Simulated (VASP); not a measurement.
# Al2Ru (P1) in VASP: a series of runs

Runs on Al2Ru. Level: PBEsol. Tasks: single point.

Program: VASP 6.6.1. These are calculated values, not measurements. Logs are shortened: lines on timing, memory, paths and dates and some standing lists are left out, and cuts for length are marked.

**1. The cell of the first run**

The typed cell holds 3 atoms: a = 4.813 Å, b = 4.757 Å, c = 4.767 Å, α = 141.91°, β = 141.93°, γ = 55.21°.

**2. Single point, PBEsol**

Input file INCAR:

```
ALGO = Normal
EDIFF = 1E-7
ENCUT = 520
GGA = PS
ISIF = 2
ISMEAR = 0
LASPH = T
LCHARG = F
LREAL = F
LWAVE = F
NBANDS = 17
NELM = 100
PREC = Accurate
SIGMA = 0.1
```

Input file KPOINTS:

```
k-points
0
Gamma
  1 1 1
```

Input file POSCAR:

```
Al2Ru
1.0
   -1.5807629707      1.5969807111      4.2558240651
    1.5463810982     -1.5467208207      4.2245396220
    1.5614469953      1.5274048453     -4.2372475064
Al Ru
2 1
Direct
    0.6367552543      0.6869735162      0.0161113137
    0.3120922035      0.3647170365      0.0264437770
    0.0003896391     -0.0061878737      0.0201273540
```

Potentials or basis: VASP PAW PBE potentials, release 64 (Al, Ru_pv).

Started as:

```
> cat potpaw_PBE.64/Al/POTCAR potpaw_PBE.64/Ru_pv/POTCAR > POTCAR
> mpirun -np 1 vasp_gam > vasp.out
```

OUTCAR:

```text
EDIFF = 1E-7
   ENCUT = 520
   GGA = PS
   ISIF = 2
   ISMEAR = 0
   LASPH = T
   LREAL = F
   NELM = 100
   PREC = Accurate

 ion  position               nearest neighbor table
   1  0.637  0.687  0.016-   3 2.54   3 2.60   2 2.61   3 2.61   2 2.64   2 2.65   2 2.66   3 2.72
                             2 2.79   3 2.83
   2  0.312  0.365  0.026-   3 2.48   3 2.58   3 2.60   1 2.61   1 2.64   1 2.65   1 2.66   3 2.74
                             1 2.79   3 2.87
   3  0.000  0.994  0.020-   2 2.48   1 2.54   2 2.58   2 2.60   1 2.60   1 2.61   1 2.72   2 2.74
                             1 2.83   2 2.87

  LATTYP: Found a triclinic cell.
 ALAT       =     3.1245004882
 B/A-ratio  =     1.4016778738
 C/A-ratio  =     1.5225279593
 COS(alpha) =     0.0000895917
 COS(beta)  =     0.3218545664
 COS(gamma) =     0.7046161261

  Lattice vectors:

 A1 = (  -0.0193159754,   3.1243855564,   0.0185765587)
 A2 = (   3.0885121181,   3.1050695810,   0.0058686743)
 A3 = (  -1.5463810982,   1.5467208207,  -4.2245396220)

Analysis of symmetry for initial positions (statically):
=====================================================================
 Subroutine PRICEL returns:
 Original cell was already a primitive cell.

 Routine SETGRP: Setting up the symmetry group for a
 triclinic supercell.

 Subroutine GETGRP returns: Found  1 space group operations
 (whereof  1 operations were pure point group operations)
 out of a pool of  2 trial point group operations.

The static configuration has the point symmetry C_1 .

Analysis of symmetry for dynamics (positions and initial velocities):
=====================================================================
 Subroutine PRICEL returns:
 Original cell was already a primitive cell.

 Routine SETGRP: Setting up the symmetry group for a
 triclinic supercell.

 Subroutine GETGRP returns: Found  1 space group operations
 (whereof  1 operations were pure point group operations)
 out of a pool of  2 trial point group operations.

The dynamic configuration has the point symmetry C_1 .

 Subroutine INISYM returns: Found  1 space group operations
 (whereof  1 operations are pure point group operations),
 and found     1 'primitive' translations

----------------------------------------------------------------------------------------

                                     Primitive cell

  volume of cell :      41.1687

  direct lattice vectors                    reciprocal lattice vectors
    -1.580762971  1.596980711  4.255824065     0.002459555  0.319388222  0.116036550
     1.546381098 -1.546720821  4.224539622     0.322263580  0.001283506  0.119218415
     1.561446995  1.527404845 -4.237247506     0.323767420  0.322068112 -0.000596127

  length of vectors
     4.812608174  4.757139352  4.767111149     0.339822552  0.343610961  0.456676654

  position of ions in fractional coordinates (direct lattice)
     0.636755254  0.686973516  0.016111314
     0.312092204  0.364717036  0.026443777
     0.000389639  0.993812126  0.020127354

  ion indices of the primitive-cell ions
   primitive index   ion index
                 1           1
                 2           2
                 3           3

----------------------------------------------------------------------------------------

 KPOINTS: k-points

Automatic generation of k-mesh.
 Grid dimensions read from file:
 generate k-points for:    1    1    1

 Generating k-lattice:

  Cartesian coordinates                     Fractional coordinates (reciprocal lattice)
     0.002459555  0.319388222  0.116036550     1.000000000  0.000000000 -0.000000000
     0.322263580  0.001283506  0.119218415     0.000000000  1.000000000  0.000000000
     0.323767420  0.322068112 -0.000596127    -0.000000000  0.000000000  1.000000000

  Length of vectors
     0.339822552  0.343610961  0.456676654

  Shift w.r.t. Gamma in fractional coordinates (k-lattice)
     0.000000000  0.000000000  0.000000000

 Subroutine IBZKPT returns following result:
 ===========================================

 Found      1 irreducible k-points:

 Following reciprocal coordinates:
            Coordinates               Weight
  0.000000  0.000000  0.000000      1.000000
   k-points           NKPTS =      1   k-points in BZ     NKDIM =      1   number of bands    NBANDS=     17
   number of dos      NEDOS =    301   number of ions     NIONS =      3
   total plane-waves  NPLWV =  46656
   dimension x,y,z NGX =    36 NGY =   36 NGZ =   36
   dimension x,y,z NGXF=    72 NGYF=   72 NGZF=   72
   ions per type =               2   1
   NGX,Y,Z   is equivalent  to a cutoff of  12.44, 12.58, 12.55 a.u.
   NGXF,Y,Z  is equivalent  to a cutoff of  24.87, 25.16, 25.11 a.u.
 SYSTEM =  unknown system
   PREC   = accura    normal or accurate (medium, high low for compatibility)
   ISTART =      0    job   : 0-new  1-cont  2-samecut
   ICHARG =      2    charge: 1-file 2-atom 10-const
   ISPIN  =      1    spin polarized calculation?
   LNONCOLLINEAR =      F non collinear calculations
   LSORBIT =      F    spin-orbit coupling
   LASPH  =      T    aspherical Exc in radial PAW
   ENCUT  =  520.0 eV  38.22 Ry    6.18 a.u.   8.95  8.85  8.86*2*pi/ulx,y,z
   NELM   =    100;   NELMIN=  2; NELMDL= -5     # of ELM steps
   EDIFF  = 0.1E-06   stopping-criterion for ELM
   LREAL  =      F    real-space projection
   EDIFFG = 0.1E-05   stopping-criterion for IOM
   NSW    =      0    number of steps for IOM
   IBRION =     -1    ionic relax: 0-MD 1-quasi-New 2-CG
   NFREE  =      0    steps in history (QN), initial steepest desc. (CG)
   ISIF   =      2    stress and relaxation
   ISYM   =      2    0-nonsym 1-usesym 2-fastsym
   POTIM  = 0.5000    time-step for ionic-motion
   TEBEG  =    0.0;   TEEND  =   0.0 temperature during run
   PSTRESS=    0.0 pullay stress
   NELECT =      20.0000    total number of electrons
   NUPDOWN=      -1.0000    fix difference up-down
   EMIN   =  10.00;   EMAX   =-10.00  energy-range for DOS
   EFERMI =   0.00;   METHOD = LEGACY
   ISMEAR =     0;   SIGMA  =   0.10  broadening in eV -4-tet -1-fermi 0-gaus
   EFERMI_NEDOS =   21; number of points for ismear=-14 and -15
   IALGO  =     38    algorithm
   IMIX   =      4    mixing-type and parameters
     AMIX     =   0.40;   BMIX     =  1.00
     AMIX_MAG =   1.60;   BMIX_MAG =  1.00
  volume/ion in A,a.u.               =      13.72        92.61
  Fermi-wavevector in a.u.,A,eV,Ry     =   1.286952  2.431987 22.534602  1.656246
  Thomas-Fermi vector in A             =   2.418996
   LORBIT       =      0    0 simple, 1 ext, 2 COOP (PROOUT), +10 PAW based schemes
   GGA     = PS    functional components
   LHFCALC =     F    Hartree Fock is set to
   AEXX    =    0.0000 exact exchange contribution
   IVDW    =     0    specifies the selected vdW correction
   LEPSILON=     F    determine dielectric tensor
   LRPA    =     F    only Hartree local field effects (RPA)
 non-spin polarized calculation
 Gauss-broadening in eV      SIGMA  =   0.10
  energy-cutoff  :      520.00
  volume of cell :       41.17
 maximum number of plane-waves:       545
 NGX is ok and might be reduce to    36
   NGX = 17   NGY = 17   NGZ = 17

 number of electron      20.0000000 magnetization

 Free energy of the ion-electron system (eV)
  ---------------------------------------------------
  ext. energy  EPLUGINS =         0.00000000
  ---------------------------------------------------
  free energy    TOTEN  =       -18.39257438 eV

  energy without entropy =      -18.39257438  energy(sigma->0) =      -18.39257438

 E-fermi :  12.6225     XC(G=0): -11.9501

 val. band max:       12.1314941591   @ k =   0.0000   0.0000   0.0000
 cond. band min:      13.1909087726   @ k =   0.0000   0.0000   0.0000
 fundamental gap:      1.0594146135
 Fermi energy:        12.6224514989

 k-point     1 :       0.0000    0.0000    0.0000
  band No.  band energies     occupation
      1     -30.8490      2.00000
      2     -29.3551      2.00000
      3     -29.3005      2.00000
      4      -0.9579      2.00000
      5       5.9670      2.00000
      6       8.2837      2.00000
      7       8.9191      2.00000
      8       9.3375      2.00000
      9       9.4782      2.00000
     10      12.1315      2.00000
     11      13.1909      0.00000
     12      14.2395      0.00000
     13      15.7937      0.00000
     14      16.0004      0.00000
     15      17.1764      0.00000
     16      17.5106      0.00000
     17      17.6434      0.00000

------------------------ aborting loop because EDIFF is reached ----------------------------------------

  FORCE on cell =-STRESS in cart. coord.  units (eV):
  Direction    XX          YY          ZZ          XY          YZ          ZX
  --------------------------------------------------------------------------------------
  -------------------------------------------------------------------------------------
  Total       -0.5476243     -0.7115295      7.4226582     -0.2020982     -0.6831122      0.3062818
  in kB      -21.3121014    -27.6908613    288.8703835     -7.8651313    -26.5849328     11.9196828
  external PRESSURE =      79.9558069 kB  Pullay stress =       0.0000000 kB

 VOLUME and BASIS-vectors are now :
 -----------------------------------------------------------------------------
  energy-cutoff  :      520.00
  volume of cell :       41.17
      direct lattice vectors                 reciprocal lattice vectors
    -1.580762971  1.596980711  4.255824065     0.002459555  0.319388222  0.116036550
     1.546381098 -1.546720821  4.224539622     0.322263580  0.001283506  0.119218415
     1.561446995  1.527404845 -4.237247506     0.323767420  0.322068112 -0.000596127

 POSITION                                       TOTAL-FORCE (eV/Angst)
 -----------------------------------------------------------------------------------
      0.08092     -0.02106      5.54380        -0.153084      0.399258     -3.857525
      0.11194     -0.02532      2.75692        -0.328685      0.069531      3.949485
      1.56762     -1.50579      4.11477         0.481768     -0.468788     -0.091960
 -----------------------------------------------------------------------------------
    total drift:                                0.000123     -0.000007      0.000026

  FREE ENERGIE OF THE ION-ELECTRON SYSTEM (eV)
  ---------------------------------------------------
  free  energy   TOTEN  =       -18.3925743835 eV

  energy  without entropy=      -18.3925743835  energy(sigma->0) =      -18.39257438
```

Run time: 3.7 s. Hardware: 1 thread of Intel Xeon 6975P-C (Granite Rapids), shared host; peak memory 0.19 GiB.

What came out:

```yaml
Free_energy: -18.3926 eV
Pressure: 8.0 GPa
Largest_force: 3.964 eV/Å
Band_gap_on_the_k_mesh: 1.06 eV
```

Forces in eV/Å, atoms in the order of the input:
```
Al  -0.153  0.399 -3.858
Al  -0.329  0.070  3.949
Ru   0.482 -0.469 -0.092
```

Caveat: the k points lie up to 2.87 Å⁻¹ apart; the PAW data sets were made with another functional, which shifts forces and pressure a little.

(Part 1 of 2 ends here.)
